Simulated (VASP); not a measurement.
# BaZrO3 (Pm-3m) in VASP: single point with r2SCAN

Aim: the single point of BaZrO3 with r2SCAN.

Program: VASP 6.6.1. These are calculated values, not measurements. Logs are shortened: lines on timing, memory, paths and dates and some standing lists are left out, and cuts for length are marked.

### Step 1. The cell of the first run

The structure is cubic, space group Pm-3m (No. 221). Conventional cell: a = 4.205 Å, b = 4.205 Å, c = 4.205 Å, α = 90.00°, β = 90.00°, γ = 90.00°. Within 3.9 Å of Ba (site symmetry m-3m) lie 12 O at 2.97 Å and 8 Zr at 3.64 Å. Within 2.8 Å of Zr (site symmetry m-3m) lie 6 O at 2.10 Å. O (site symmetry 4/mmm) has 2 Zr at 2.10 Å within 2.8 Å.

### Step 2. Single point, r2SCAN

POSCAR

```
BaZrO3
1.0
    4.2053517966      0.0000000000      0.0000000000
    0.0000000000      4.2053517966      0.0000000000
    0.0000000000      0.0000000000      4.2053517966
Ba Zr O
1 1 3
Direct
    0.0000000000      0.0000000000      0.0000000000
    0.5000000000      0.5000000000      0.5000000000
    0.0000000000      0.5000000000      0.5000000000
    0.5000000000      0.0000000000      0.5000000000
    0.5000000000      0.5000000000      0.0000000000
```

INCAR.step1

```
SYSTEM = BaZrO3
PREC = Accurate
ENCUT = 1480
ISMEAR = 0
SIGMA = 0.02
LREAL = .False.
LASPH = .True.
NELM = 120
NBANDS = 28
GGA = PE
ALGO = Normal
EDIFF = 1E-5
LWAVE = .True.
LCHARG = .False.
GGA_COMPAT = .False.
```

INCAR.step2

```
SYSTEM = BaZrO3
PREC = Accurate
ENCUT = 1480
EDIFF = 1E-6
ISMEAR = 0
SIGMA = 0.02
LREAL = .False.
LASPH = .True.
NELM = 120
ALGO = Normal
ISIF = 2
LWAVE = .False.
LCHARG = .False.
METAGGA = R2SCAN
LMIXTAU = .True.
NBANDS = 28
ISTART = 1
GGA_COMPAT = .False.
```

KPOINTS

```
Automatic mesh
0
Gamma
  6 6 6
  0 0 0
```

Potentials or basis: VASP PAW PBE potentials, release 64 (Ba_sv, Zr_sv, O_h).

Command:

```bash
> cat potpaw_PBE.64/Ba_sv/POTCAR potpaw_PBE.64/Zr_sv/POTCAR potpaw_PBE.64/O_h/POTCAR > POTCAR
> cp INCAR.step1 INCAR
> mpirun -np 1 vasp_std > vasp.out
> cp INCAR.step2 INCAR
> mpirun -np 1 vasp_std > vasp.out
```

OUTCAR:

```text
SYSTEM = BaZrO3
   PREC = Accurate
   ENCUT = 1480
   EDIFF = 1E-6
   ISMEAR = 0
   LREAL = .False.
   LASPH = .True.
   NELM = 120
   ISIF = 2
   METAGGA = R2SCAN
   ISTART = 1

 ion  position               nearest neighbor table
   1  0.000  0.000  0.000-   3 2.97   4 2.97   5 2.97   3 2.97   4 2.97   3 2.97   5 2.97   3 2.97
                             4 2.97   5 2.97   4 2.97   5 2.97   2 3.64   2 3.64   2 3.64   2 3.64
   2  0.500  0.500  0.500-   3 2.10   4 2.10   5 2.10   5 2.10   4 2.10   3 2.10   1 3.64   1 3.64
                             1 3.64   1 3.64   1 3.64   1 3.64   1 3.64   1 3.64
   3  0.000  0.500  0.500-   2 2.10   2 2.10   1 2.97   1 2.97   1 2.97   1 2.97
   4  0.500  0.000  0.500-   2 2.10   2 2.10   1 2.97   1 2.97   1 2.97   1 2.97
   5  0.500  0.500  0.000-   2 2.10   2 2.10   1 2.97   1 2.97   1 2.97   1 2.97

  LATTYP: Found a simple cubic cell.
 ALAT       =     4.2053517966

  Lattice vectors:

 A1 = (   4.2053517966,   0.0000000000,   0.0000000000)
 A2 = (   0.0000000000,   4.2053517966,   0.0000000000)
 A3 = (   0.0000000000,   0.0000000000,   4.2053517966)

Analysis of symmetry for initial positions (statically):
=====================================================================
 Subroutine PRICEL returns:
 Original cell was already a primitive cell.

 Routine SETGRP: Setting up the symmetry group for a
 simple cubic supercell.

 Subroutine GETGRP returns: Found 48 space group operations
 (whereof 48 operations were pure point group operations)
 out of a pool of 48 trial point group operations.

The static configuration has the point symmetry O_h .

Analysis of symmetry for dynamics (positions and initial velocities):
=====================================================================
 Subroutine PRICEL returns:
 Original cell was already a primitive cell.

 Routine SETGRP: Setting up the symmetry group for a
 simple cubic supercell.

 Subroutine GETGRP returns: Found 48 space group operations
 (whereof 48 operations were pure point group operations)
 out of a pool of 48 trial point group operations.

The dynamic configuration has the point symmetry O_h .

 Subroutine INISYM returns: Found 48 space group operations
 (whereof 48 operations are pure point group operations),
 and found     1 'primitive' translations

----------------------------------------------------------------------------------------

                                     Primitive cell

  volume of cell :      74.3716

  direct lattice vectors                    reciprocal lattice vectors
     4.205351797  0.000000000  0.000000000     0.237792234  0.000000000  0.000000000
     0.000000000  4.205351797  0.000000000     0.000000000  0.237792234  0.000000000
     0.000000000  0.000000000  4.205351797     0.000000000  0.000000000  0.237792234

  length of vectors
     4.205351797  4.205351797  4.205351797     0.237792234  0.237792234  0.237792234

  position of ions in fractional coordinates (direct lattice)
     0.000000000  0.000000000  0.000000000
     0.500000000  0.500000000  0.500000000
     0.000000000  0.500000000  0.500000000
     0.500000000  0.000000000  0.500000000
     0.500000000  0.500000000  0.000000000

  ion indices of the primitive-cell ions
   primitive index   ion index
                 1           1
                 2           2
                 3           3
                 4           4
                 5           5

----------------------------------------------------------------------------------------

 KPOINTS: Automatic mesh

Automatic generation of k-mesh.
 Grid dimensions read from file:
 generate k-points for:    6    6    6

 Generating k-lattice:

  Cartesian coordinates                     Fractional coordinates (reciprocal lattice)
     0.039632039  0.000000000  0.000000000     0.166666667  0.000000000  0.000000000
     0.000000000  0.039632039  0.000000000     0.000000000  0.166666667  0.000000000
     0.000000000  0.000000000  0.039632039     0.000000000  0.000000000  0.166666667

  Length of vectors
     0.039632039  0.039632039  0.039632039

  Shift w.r.t. Gamma in fractional coordinates (k-lattice)
     0.000000000  0.000000000  0.000000000

 Subroutine IBZKPT returns following result:
 ===========================================

 Found     20 irreducible k-points:

 Following reciprocal coordinates:
            Coordinates               Weight
  0.000000  0.000000  0.000000      1.000000
  0.166667  0.000000  0.000000      6.000000
  0.333333  0.000000  0.000000      6.000000
  0.500000  0.000000  0.000000      3.000000
  0.166667  0.166667  0.000000     12.000000
  0.333333  0.166667  0.000000     24.000000
[... 12 lines left out ...]
  0.500000  0.500000  0.333333      6.000000
  0.500000  0.500000  0.500000      1.000000
   k-points           NKPTS =     20   k-points in BZ     NKDIM =     20   number of bands    NBANDS=     28
   number of dos      NEDOS =    301   number of ions     NIONS =      5
   total plane-waves  NPLWV = 157464
   dimension x,y,z NGX =    54 NGY =   54 NGZ =   54
   dimension x,y,z NGXF=   108 NGYF=  108 NGZF=  108
   ions per type =               1   1   3
   NGX,Y,Z   is equivalent  to a cutoff of  21.35, 21.35, 21.35 a.u.
   NGXF,Y,Z  is equivalent  to a cutoff of  42.69, 42.69, 42.69 a.u.
 SYSTEM =  BaZrO3
   PREC   = accura    normal or accurate (medium, high low for compatibility)
   ISTART =      1    job   : 0-new  1-cont  2-samecut
   ICHARG =      0    charge: 1-file 2-atom 10-const
   ISPIN  =      1    spin polarized calculation?
   LNONCOLLINEAR =      F non collinear calculations
   LSORBIT =      F    spin-orbit coupling
   LASPH  =      T    aspherical Exc in radial PAW
   ENCUT  = 1480.0 eV 108.78 Ry   10.43 a.u.  13.19 13.19 13.19*2*pi/ulx,y,z
   NELM   =    120;   NELMIN=  2; NELMDL=  0     # of ELM steps
   EDIFF  = 0.1E-05   stopping-criterion for ELM
   LREAL  =      F    real-space projection
[... 7 lines left out ...]
   TEBEG  =    0.0;   TEEND  =   0.0 temperature during run
   PSTRESS=    0.0 pullay stress
   NELECT =      40.0000    total number of electrons
   NUPDOWN=      -1.0000    fix difference up-down
   EMIN   =  10.00;   EMAX   =-10.00  energy-range for DOS
   EFERMI =   0.00;   METHOD = LEGACY
   ISMEAR =     0;   SIGMA  =   0.02  broadening in eV -4-tet -1-fermi 0-gaus
   EFERMI_NEDOS =   21; number of points for ismear=-14 and -15
   IALGO  =     38    algorithm
   IMIX   =      4    mixing-type and parameters
     AMIX     =   0.40;   BMIX     =  1.00
     AMIX_MAG =   1.60;   BMIX_MAG =  1.00
  volume/ion in A,a.u.               =      14.87       100.38
  Fermi-wavevector in a.u.,A,eV,Ry     =   1.331351  2.515888 24.116257  1.772495
  Thomas-Fermi vector in A             =   2.460368
   LORBIT       =      0    0 simple, 1 ext, 2 COOP (PROOUT), +10 PAW based schemes
   METAGGA = R2SCAN    functional components
   LHFCALC =     F    Hartree Fock is set to
   AEXX    =    0.0000 exact exchange contribution
   IVDW    =     0    specifies the selected vdW correction
   LEPSILON=     F    determine dielectric tensor
   LRPA    =     F    only Hartree local field effects (RPA)
 non-spin polarized calculation
 Gauss-broadening in eV      SIGMA  =   0.02
  energy-cutoff  :     1480.00
  volume of cell :       74.37
 maximum number of plane-waves:      9771
 NGX is ok and might be reduce to    54
   NGX = 27   NGY = 27   NGZ = 27

 number of electron      39.9999996 magnetization

 Free energy of the ion-electron system (eV)
  ---------------------------------------------------
  ext. energy  EPLUGINS =         0.00000000
  ---------------------------------------------------
  free energy    TOTEN  =       -85.14218834 eV

  energy without entropy =      -85.14218834  energy(sigma->0) =      -85.14218834

 E-fermi :   3.8643     XC(G=0): -11.3396

 val. band max:        3.7163152091   @ k =   0.5000   0.5000   0.5000
 cond. band min:       7.4063087801   @ k =   0.0000   0.0000   0.0000
 fundamental gap:      3.6899935710
 Fermi energy:         3.8642895098

 k-point     1 :       0.0000    0.0000    0.0000
  band No.  band energies     occupation
      1     -44.8533      2.00000
      2     -22.3078      2.00000
      3     -22.2822      2.00000
      4     -22.2822      2.00000
      5     -22.2822      2.00000
      6     -13.6035      2.00000
[... 20 lines left out ...]
     27      11.5943      0.00000
     28      11.5943      0.00000

 k-point     2 :       0.1667    0.0000    0.0000
  band No.  band energies     occupation
      1     -44.8524      2.00000
      2     -22.4428      2.00000
      3     -22.2805      2.00000
      4     -22.2805      2.00000
      5     -22.2020      2.00000
      6     -13.6072      2.00000
[... 20 lines left out ...]
     27      11.5957      0.00000
     28      12.4781      0.00000

 k-point     3 :       0.3333    0.0000    0.0000
  band No.  band energies     occupation
      1     -44.8506      2.00000
      2     -22.6012      2.00000
      3     -22.2772      2.00000
      4     -22.2772      2.00000
      5     -22.1471      2.00000
      6     -13.7031      2.00000
[... 20 lines left out ...]
     27      11.9186      0.00000
     28      12.2618      0.00000

 k-point     4 :       0.5000    0.0000    0.0000
  band No.  band energies     occupation
      1     -44.8497      2.00000
      2     -22.6704      2.00000
      3     -22.2755      2.00000
      4     -22.2755      2.00000
      5     -22.1268      2.00000
      6     -13.7574      2.00000
[... 454 lines left out ...]
     27      12.5178      0.00000
     28      13.2089      0.00000

 k-point    19 :       0.5000    0.5000    0.3333
  band No.  band energies     occupation
      1     -44.8436      2.00000
      2     -22.5421      2.00000
      3     -22.5421      2.00000
      4     -22.4751      2.00000
      5     -22.1873      2.00000
      6     -12.6817      2.00000
[... 20 lines left out ...]
     27      12.7827      0.00000
     28      13.5230      0.00000

 k-point    20 :       0.5000    0.5000    0.5000
  band No.  band energies     occupation
      1     -44.8427      2.00000
      2     -22.5397      2.00000
      3     -22.5397      2.00000
      4     -22.5397      2.00000
      5     -22.1785      2.00000
      6     -12.3989      2.00000
[... 20 lines left out ...]
     27      13.4011      0.00000
     28      13.4011      0.00000

------------------------ aborting loop because EDIFF is reached ----------------------------------------

  FORCE on cell =-STRESS in cart. coord.  units (eV):
  Direction    XX          YY          ZZ          XY          YZ          ZX
  --------------------------------------------------------------------------------------
  -------------------------------------------------------------------------------------
  Total        0.4026878      0.4026878      0.4026878     -0.0000000     -0.0000000      0.0000000
  in kB        8.6750511      8.6750511      8.6750511     -0.0000000     -0.0000000      0.0000000
  external PRESSURE =       8.6750511 kB  Pullay stress =       0.0000000 kB

 VOLUME and BASIS-vectors are now :
 -----------------------------------------------------------------------------
  energy-cutoff  :     1480.00
  volume of cell :       74.37
      direct lattice vectors                 reciprocal lattice vectors
     4.205351797  0.000000000  0.000000000     0.237792234  0.000000000  0.000000000
     0.000000000  4.205351797  0.000000000     0.000000000  0.237792234  0.000000000
     0.000000000  0.000000000  4.205351797     0.000000000  0.000000000  0.237792234

 POSITION                                       TOTAL-FORCE (eV/Angst)
 -----------------------------------------------------------------------------------
      0.00000      0.00000      0.00000         0.000000      0.000000      0.000000
      2.10268      2.10268      2.10268         0.000000      0.000000      0.000000
      0.00000      2.10268      2.10268         0.000000      0.000000      0.000000
      2.10268      0.00000      2.10268         0.000000      0.000000      0.000000
      2.10268      2.10268      0.00000         0.000000      0.000000      0.000000
 -----------------------------------------------------------------------------------
    total drift:                                0.000000      0.000000      0.000000

  FREE ENERGIE OF THE ION-ELECTRON SYSTEM (eV)
  ---------------------------------------------------
  free  energy   TOTEN  =       -85.1421883400 eV

  energy  without entropy=      -85.1421883400  energy(sigma->0) =      -85.14218834
```

Run time: 11 min. Hardware: 1 thread of Intel Xeon Platinum 8259CL at 2.50GHz (Skylake/Cascade Lake), shared host; peak memory 0.57 GiB.

What came out:

- Free energy: -85.1422 eV
- Pressure: 0.9 GPa
- Band gap on the k mesh: 3.69 eV (least direct gap 3.94 eV)

Levels at points of the mesh, in eV from the valence-band top:
```
           k point  band 16  band 17  band 18  band 19  band 20  band 21  band 22  band 23  band 24  band 25
(0.00, 0.00, 0.00)    -1.00    -1.00    -0.25    -0.25    -0.25     3.69     3.69     3.69     5.16     5.16
(0.50, 0.00, 0.00)    -1.71    -1.71    -1.66    -0.49    -0.49     4.12     6.16     6.16     6.93     7.26
(0.50, 0.50, 0.00)    -2.35    -0.94    -0.94    -0.84    -0.07     6.13     6.13     6.94     7.08     8.22
(0.50, 0.50, 0.50)    -2.55    -2.55     0.00     0.00     0.00     6.59     6.59     6.59     7.46     7.46
```

Caveat: the PAW data sets were made with another functional, which shifts forces and pressure a little; spin-orbit coupling is left out, which moves the levels of the heavy elements. A k mesh can miss the band edges.
